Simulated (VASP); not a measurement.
# Si3Ge in VASP: notebook

Si3Ge is run at these levels: PBE; tasks: single point.

All numbers are computed with VASP 6.6.1; they aren't measurements. Logs are shortened: lines on timing, memory, paths and dates and some standing lists are left out, and cuts for length are marked.

## (1) The cell of the first run

The typed cell holds 4 atoms: a = 4.456 Å, b = 4.456 Å, c = 4.456 Å, α = 109.49°, β = 109.49°, γ = 109.44°.

The cell was generated, and may not be a known phase.

## (2) Single point, PBE

File INCAR:

```
ALGO     = Normal         # electronic algorithm
EDIFF    = 1E-6           # SCF threshold, eV
ENCUT    = 500            # plane-wave cutoff, eV
GGA      = PE             # functional
GGA_COMPAT= F            
ISIF     = 2              # what is computed and relaxed
ISMEAR   = 0              # smearing method
LASPH    = T              # aspherical terms in the spheres
LCHARG   = F              # write CHGCAR
LREAL    = F              # projectors in reciprocal space
LWAVE    = F              # write WAVECAR
NBANDS   = 21             # bands
NELM     = 120            # most SCF steps
PREC     = Accurate       # precision mode
SIGMA    = 0.2            # smearing width, eV
```

File KPOINTS:

```
k-points
0
Gamma
  6 6 6
```

File POSCAR:

```
Si3Ge
1.0
   -2.5723670915      2.5723670915      2.5738261547
    2.5723670915     -2.5723670915      2.5738261547
    2.5723670915      2.5723670915     -2.5738261547
Si Ge
3 1
Direct
    0.9998662191      0.4998662191      0.5000000000
    0.5001337809      0.0001337809      0.5000000000
    0.5000000000      0.5000000000      0.0000000000
    0.0000000000      0.0000000000      0.0000000000
```

Potentials or basis: VASP PAW PBE potentials, release 64 (Si, Ge_d).

On the command line:

```console
$ cat potpaw_PBE.64/Si/POTCAR potpaw_PBE.64/Ge_d/POTCAR > POTCAR
$ mpirun -np 1 vasp_std > vasp.out
```

OUTCAR:

```text
EDIFF = 1E-6
   ENCUT = 500
   GGA = PE
   ISIF = 2
   ISMEAR = 0
   LASPH = T
   LREAL = F
   NELM = 120
   PREC = Accurate

 ion  position               nearest neighbor table
   1  1.000  0.500  0.500-   3 2.57   4 2.57   3 2.57   4 2.57   2 2.57   2 2.58
   2  0.500  0.000  0.500-   3 2.57   4 2.57   3 2.57   4 2.57   1 2.57   1 2.58
   3  0.500  0.500  0.000-   2 2.57   1 2.57   2 2.57   1 2.57   4 2.57   4 2.57
   4  0.000  0.000  0.000-   2 2.57   1 2.57   2 2.57   1 2.57   3 2.57   3 2.57

  LATTYP: Found a body centered tetragonal cell.
 ALAT       =     5.1447341830
 C/A-ratio  =     1.0005672064

  Lattice vectors:

 A1 = (  -2.5723670915,   2.5723670915,   2.5738261547)
 A2 = (   2.5723670915,  -2.5723670915,   2.5738261547)
 A3 = (   2.5723670915,   2.5723670915,  -2.5738261547)

Analysis of symmetry for initial positions (statically):
=====================================================================
 Subroutine PRICEL returns:
 Original cell was already a primitive cell.

 Routine SETGRP: Setting up the symmetry group for a
 body centered tetragonal supercell.

 Subroutine GETGRP returns: Found  8 space group operations
 (whereof  8 operations were pure point group operations)
 out of a pool of 16 trial point group operations.

The static configuration has the point symmetry D_2d.

Analysis of symmetry for dynamics (positions and initial velocities):
=====================================================================
 Subroutine PRICEL returns:
 Original cell was already a primitive cell.

 Routine SETGRP: Setting up the symmetry group for a
 body centered tetragonal supercell.

 Subroutine GETGRP returns: Found  8 space group operations
 (whereof  8 operations were pure point group operations)
 out of a pool of 16 trial point group operations.

The dynamic configuration has the point symmetry D_2d.

 Subroutine INISYM returns: Found  8 space group operations
 (whereof  8 operations are pure point group operations),
 and found     1 'primitive' translations

----------------------------------------------------------------------------------------

                                     Primitive cell

  volume of cell :      68.1248

  direct lattice vectors                    reciprocal lattice vectors
    -2.572367091  2.572367091  2.573826155     0.000000000  0.194373502  0.194263315
     2.572367091 -2.572367091  2.573826155     0.194373502  0.000000000  0.194263315
     2.572367091  2.572367091 -2.573826155     0.194373502  0.194373502  0.000000000

  length of vectors
     4.456313048  4.456313048  4.456313048     0.274807739  0.274807739  0.274885643

  position of ions in fractional coordinates (direct lattice)
     0.999866219  0.499866219  0.500000000
     0.500133781  0.000133781  0.500000000
     0.500000000  0.500000000  0.000000000
     0.000000000  0.000000000  0.000000000

  ion indices of the primitive-cell ions
   primitive index   ion index
                 1           1
                 2           2
                 3           3
                 4           4

----------------------------------------------------------------------------------------

 KPOINTS: k-points

Automatic generation of k-mesh.
 Grid dimensions read from file:
 generate k-points for:    6    6    6

 Generating k-lattice:

  Cartesian coordinates                     Fractional coordinates (reciprocal lattice)
     0.000000000  0.032395584  0.032377219     0.166666667  0.000000000 -0.000000000
     0.032395584  0.000000000  0.032377219     0.000000000  0.166666667 -0.000000000
     0.032395584  0.032395584  0.000000000     0.000000000  0.000000000  0.166666667

  Length of vectors
     0.045801290  0.045801290  0.045814274

  Shift w.r.t. Gamma in fractional coordinates (k-lattice)
     0.000000000  0.000000000  0.000000000

 Subroutine IBZKPT returns following result:
 ===========================================

 Found     30 irreducible k-points:

 Following reciprocal coordinates:
            Coordinates               Weight
  0.000000  0.000000  0.000000      1.000000
  0.166667  0.000000  0.000000      8.000000
  0.333333 -0.000000  0.000000      8.000000
  0.500000 -0.000000  0.000000      4.000000
  0.166667  0.166667  0.000000      8.000000
  0.333333  0.166667  0.000000     16.000000
[... 16 lines left out ...]
 -0.333333 -0.333333  0.166667      8.000000
 -0.166667 -0.333333  0.166667      8.000000
 [... further k-points ...]
   k-points           NKPTS =     30   k-points in BZ     NKDIM =     30   number of bands    NBANDS=     21
   number of dos      NEDOS =    301   number of ions     NIONS =      4
   total plane-waves  NPLWV =  32768
   dimension x,y,z NGX =    32 NGY =   32 NGZ =   32
   dimension x,y,z NGXF=    64 NGYF=   64 NGZF=   64
   ions per type =               3   1
   NGX,Y,Z   is equivalent  to a cutoff of  11.94, 11.94, 11.94 a.u.
   NGXF,Y,Z  is equivalent  to a cutoff of  23.88, 23.88, 23.88 a.u.
 SYSTEM =  unknown system
   PREC   = accura    normal or accurate (medium, high low for compatibility)
   ISTART =      0    job   : 0-new  1-cont  2-samecut
   ICHARG =      2    charge: 1-file 2-atom 10-const
   ISPIN  =      1    spin polarized calculation?
   LNONCOLLINEAR =      F non collinear calculations
   LSORBIT =      F    spin-orbit coupling
   LASPH  =      T    aspherical Exc in radial PAW
   ENCUT  =  500.0 eV  36.75 Ry    6.06 a.u.   8.12  8.12  8.12*2*pi/ulx,y,z
   NELM   =    120;   NELMIN=  2; NELMDL= -5     # of ELM steps
   EDIFF  = 0.1E-05   stopping-criterion for ELM
   LREAL  =      F    real-space projection
   EDIFFG = 0.1E-04   stopping-criterion for IOM
   NSW    =      0    number of steps for IOM
   IBRION =     -1    ionic relax: 0-MD 1-quasi-New 2-CG
   NFREE  =      0    steps in history (QN), initial steepest desc. (CG)
   ISIF   =      2    stress and relaxation
   ISYM   =      2    0-nonsym 1-usesym 2-fastsym
   POTIM  = 0.5000    time-step for ionic-motion
   TEBEG  =    0.0;   TEEND  =   0.0 temperature during run
   PSTRESS=    0.0 pullay stress
   NELECT =      26.0000    total number of electrons
   NUPDOWN=      -1.0000    fix difference up-down
   EMIN   =  10.00;   EMAX   =-10.00  energy-range for DOS
   EFERMI =   0.00;   METHOD = LEGACY
   ISMEAR =     0;   SIGMA  =   0.20  broadening in eV -4-tet -1-fermi 0-gaus
   EFERMI_NEDOS =   21; number of points for ismear=-14 and -15
   IALGO  =     38    algorithm
   IMIX   =      4    mixing-type and parameters
     AMIX     =   0.40;   BMIX     =  1.00
     AMIX_MAG =   1.60;   BMIX_MAG =  1.00
  volume/ion in A,a.u.               =      17.03       114.93
  Fermi-wavevector in a.u.,A,eV,Ry     =   1.187493  2.244036 19.186102  1.410139
  Thomas-Fermi vector in A             =   2.323643
   LORBIT       =      0    0 simple, 1 ext, 2 COOP (PROOUT), +10 PAW based schemes
   GGA     = PE    functional components
   LHFCALC =     F    Hartree Fock is set to
   AEXX    =    0.0000 exact exchange contribution
   IVDW    =     0    specifies the selected vdW correction
   LEPSILON=     F    determine dielectric tensor
   LRPA    =     F    only Hartree local field effects (RPA)
 non-spin polarized calculation
 Gauss-broadening in eV      SIGMA  =   0.20
  energy-cutoff  :      500.00
  volume of cell :       68.12
 maximum number of plane-waves:      1754
   NGX = 17   NGY = 17   NGZ = 17

 number of electron      26.0000010 magnetization

 Free energy of the ion-electron system (eV)
  ---------------------------------------------------
  ext. energy  EPLUGINS =         0.00000000
  ---------------------------------------------------
  free energy    TOTEN  =       -19.32884843 eV

  energy without entropy =      -19.29205669  energy(sigma->0) =      -19.31045256

 E-fermi :   7.6465     XC(G=0): -10.7392

 val. band max:        7.5947726290   @ k =   0.5000   0.5000   0.0000
 cond. band min:       7.7204887574   @ k =   0.1667   0.1667   0.1667
 fundamental gap:      0.1257161284
 Fermi energy:         7.6465399527

 k-point     1 :       0.0000    0.0000    0.0000
  band No.  band energies     occupation
      1     -16.7778      2.00000
      2     -16.7776      2.00000
      3     -16.7458      2.00000
      4     -16.7458      2.00000
      5     -16.7458      2.00000
      6      -5.4609      2.00000
[... 13 lines left out ...]
     20      15.0495      0.00000
     21      15.0495      0.00000

 k-point     2 :       0.1667    0.0000    0.0000
  band No.  band energies     occupation
      1     -16.7779      2.00000
      2     -16.7775      2.00000
      3     -16.7459      2.00000
      4     -16.7455      2.00000
      5     -16.7452      2.00000
      6      -5.1625      2.00000
[... 13 lines left out ...]
     20      13.1146      0.00000
     21      15.3118      0.00000

 k-point     3 :       0.3333   -0.0000    0.0000
  band No.  band energies     occupation
      1     -16.7782      2.00000
      2     -16.7771      2.00000
      3     -16.7461      2.00000
      4     -16.7451      2.00000
      5     -16.7440      2.00000
      6      -4.2741      2.00000
[... 13 lines left out ...]
     20      14.7630      0.00000
     21      16.0973      0.00000
[... 457 lines left out ...]
 k-point    23 :      -0.3333   -0.3333    0.1667
  band No.  band energies     occupation
      1     -16.7790      2.00000
      2     -16.7782      2.00000
      3     -16.7453      2.00000
      4     -16.7443      2.00000
      5     -16.7437      2.00000
      6      -2.8634      2.00000
[... 13 lines left out ...]
     20      15.7167      0.00000
     21      15.8374      0.00000

 k-point    24 :      -0.1667   -0.3333    0.1667
  band No.  band energies     occupation
      1     -16.7788      2.00000
      2     -16.7775      2.00000
      3     -16.7455      2.00000
      4     -16.7449      2.00000
      5     -16.7441      2.00000
      6      -3.9862      2.00000
[... 13 lines left out ...]
     20      14.7404      0.00000
     21      15.2957      0.00000

 [... further k-points ...]

------------------------ aborting loop because EDIFF is reached ----------------------------------------

  FORCE on cell =-STRESS in cart. coord.  units (eV):
  Direction    XX          YY          ZZ          XY          YZ          ZX
  --------------------------------------------------------------------------------------
  -------------------------------------------------------------------------------------
  Total       -0.0347695     -0.0347695     -0.0506230      0.0000000      0.0000000      0.0000000
  in kB       -0.8177194     -0.8177194     -1.1905663      0.0000000      0.0000000      0.0000000
  external PRESSURE =      -0.9420017 kB  Pullay stress =       0.0000000 kB

 VOLUME and BASIS-vectors are now :
 -----------------------------------------------------------------------------
  energy-cutoff  :      500.00
  volume of cell :       68.12
      direct lattice vectors                 reciprocal lattice vectors
    -2.572367091  2.572367091  2.573826155     0.000000000  0.194373502  0.194263315
     2.572367091 -2.572367091  2.573826155     0.194373502  0.000000000  0.194263315
     2.572367091  2.572367091 -2.573826155     0.194373502  0.194373502  0.000000000

 POSITION                                       TOTAL-FORCE (eV/Angst)
 -----------------------------------------------------------------------------------
      0.00000      2.57237      2.57314        -0.000000      0.000000      0.003803
      0.00000      2.57237      0.00069        -0.000000      0.000000     -0.003803
      0.00000      0.00000      2.57383         0.000000     -0.000000     -0.000000
      0.00000      0.00000      0.00000         0.000000     -0.000000     -0.000000
 -----------------------------------------------------------------------------------
    total drift:                               -0.000000      0.000000     -0.000000

  FREE ENERGIE OF THE ION-ELECTRON SYSTEM (eV)
  ---------------------------------------------------
  free  energy   TOTEN  =       -19.3288484338 eV

  energy  without entropy=      -19.2920566868  energy(sigma->0) =      -19.31045256
```

Run time: 16 s. Hardware: 1 thread of Intel Xeon (Emerald Rapids), shared host; peak memory 0.19 GiB.

What came out:

* Free energy: -19.3288 eV
* Pressure: -0.1 GPa
* Largest force: 0.004 eV/Å
* Band gap on the k mesh: zero (bands 13 and 14 overlap by 3.26 eV)

Forces in eV/Å, atoms in the order of the input:
```
Si   0.000  0.000  0.004
Si   0.000  0.000 -0.004
Si   0.000  0.000  0.000
Ge   0.000  0.000  0.000
```

(Continued in part 2 of 2.)

The gap in the log of VASP goes by the Fermi energy; the results here count the filled bands.